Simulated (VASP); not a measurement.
**TaSiO4: single point with PBE**

Crystal: TaSiO4.

```
Ta Si O
1.0
     0.00000    3.10890    3.10890
     3.10890    3.10890    0.00000
    -3.10890    6.21780   -3.10890
Ta Si O
2 2 8
Direct
  0.37500 0.37500 0.87500
  0.87500 0.87500 0.37500
  0.00000 0.00000 0.00000
  0.50000 0.50000 0.50000
  0.44077 0.93554 0.68815
  0.94077 0.43554 0.18815
  0.93554 0.93554 0.68815
  0.43554 0.43554 0.18815
  0.68815 0.68815 0.93554
  0.18815 0.18815 0.43554
  0.93554 0.44077 0.68815
  0.43554 0.94077 0.18815
```

```json
{
 "Program": "VASP 6.6.1",
 "Task": "single point",
 "Functional": "PBE",
 "Potentials or basis": "VASP PAW PBE potentials, release 64 (Ta_pv, Si, O)",
 "Cutoff": "600 eV",
 "k mesh": "6 × 6 × 6",
 "Occupations": "gaussian, width 0.2 eV",
 "Spin": "no spin polarisation",
 "Dipole correction": "no",
 "Further INCAR settings": "ALGO = Normal; EDIFF = 1e-06; NBANDS = 51"
}
```

```yaml
Pressure: 0.0 GPa
Largest_force: 0.014 eV/Å
Band_gap_on_the_k_mesh: zero (bands 39 and 40 overlap by 0.58 eV)
```

Forces on the atoms (eV/Å):
```
Ta  -0.008  0.008 -0.008
Ta  -0.008  0.008 -0.008
Si   0.004 -0.004  0.004
Si   0.004 -0.004  0.004
O    0.004 -0.004 -0.004
O    0.004 -0.004 -0.004
O    0.004  0.004  0.004
O    0.004  0.004  0.004
O    0.000  0.000  0.000
O    0.000  0.000  0.000
O   -0.004 -0.004  0.004
O   -0.004 -0.004  0.004
```

Levels at points of the mesh, in eV from the Fermi level:
```
           k point  band 35  band 36  band 37  band 38  band 39  band 40  band 41  band 42  band 43  band 44
(0.00, 0.00, 0.00)    -0.50    -0.50    -0.50    -0.46     0.36     0.36     0.82     0.82     0.82     0.92
(0.50, 0.00, 0.00)    -1.27    -1.27    -0.22    -0.22     0.16     0.16     0.26     0.26     0.46     0.46
(0.50, 0.50, 0.00)    -1.22    -0.46    -0.40    -0.40     0.32     0.36     0.36     0.42     0.43     0.82
(0.00, 0.00, 0.50)    -0.48    -0.48    -0.22    -0.22     0.10     0.10     0.10     0.10     0.73     0.73
```

Wall time 11 min on 1 thread of AMD EPYC 7R13, with other jobs on the host, peak memory 0.36 GiB.

Caveat: spin-orbit coupling is left out, which moves the levels of the heavy elements.
